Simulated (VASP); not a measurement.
Wanted: the native input for a VASP 6.6.1 run.

* Task: single point
* Functional: PBE
* Potentials or basis: VASP PAW PBE potentials, release 64 (O, H, Li_sv)
* Cutoff: 650 eV
* k mesh: 1 × 1 × 1
* Occupations: fermi-dirac, width 0.05 eV
* Spin: no spin polarisation
* Dipole correction: no
* Further INCAR settings: ALGO = Normal; EDIFF = 1e-06; NBANDS = 45

The structure of LiH13O7 lies in POSCAR:

```
LiH13O7
1.0
    6.6282230000      0.0000000000      0.0000000000
    0.0000000000      6.6282230000      0.0000000000
    0.0000000000      0.0000000000      6.6282230000
O H Li
7 13 1
Direct
    0.4148321503      0.2905907058      0.3559777636
    0.3400308046      0.6466740784      0.6486655624
    0.5680708087     -0.2092416022      0.3325929137
    0.9860561420     -0.1608575934      0.6750979863
    0.8175494397      0.5708317297      1.1120325915
    0.8231618037      0.3062962728      0.6806500023
    0.1843178783      0.4192526413      0.8593706036
    0.4009521104      0.3677607105      0.2308009251
    0.4551747882      0.4047389474      0.4604250642
    0.4306735003      0.6820380063      0.7651372019
    0.2989639908      0.5008129630      0.7574277450
    0.4573473162     -0.2683977289      0.4132781893
    0.5323447929     -0.0698528097      0.3347201807
    0.9175309883     -0.2002799242      0.5626394887
    1.1232573195     -0.2174036691      0.6856890603
    0.7527507750      0.6758975973      1.2070052562
    0.8851693735      0.4775940701      1.2017851542
    0.9301588073      0.2303181411      0.7295167951
    0.7091644322      0.2480001050      0.7628892389
    0.2386461650      0.3697371075      0.9840193971
   -0.0834914577      0.5265513849     -0.1994048782
```

One way to write it, as run:

INCAR

```
PREC = Accurate ; ENCUT = 650
EDIFF = 1E-6 ; ISMEAR = -1
SIGMA = 0.05 ; LREAL = F
LASPH = T ; NELM = 120
ALGO = Normal ; ISIF = 2
LWAVE = F ; LCHARG = F
GGA = PE ; NBANDS = 45
GGA_COMPAT = F
```

KPOINTS

```
regular mesh
0
Gamma
  1 1 1
```

Potentials or basis: VASP PAW PBE potentials, release 64 (O, H, Li_sv).

Command:

```console
$ cat potpaw_PBE.64/O/POTCAR potpaw_PBE.64/H/POTCAR potpaw_PBE.64/Li_sv/POTCAR > POTCAR
$ mpirun -np 1 vasp_gam > vasp.out
```

It gave:

The pressure is 0.7 GPa. The largest force is 4.032 eV/Å.

Caveat: the k points lie up to 0.95 Å⁻¹ apart, too coarse for converged energies, forces and pressures; the atoms stand as in a frame of molecular dynamics.

Run time: 52 s on 1 thread of Intel(R) Xeon(R) Processor (Emerald Rapids) (shared host), peak memory 0.4 GiB.
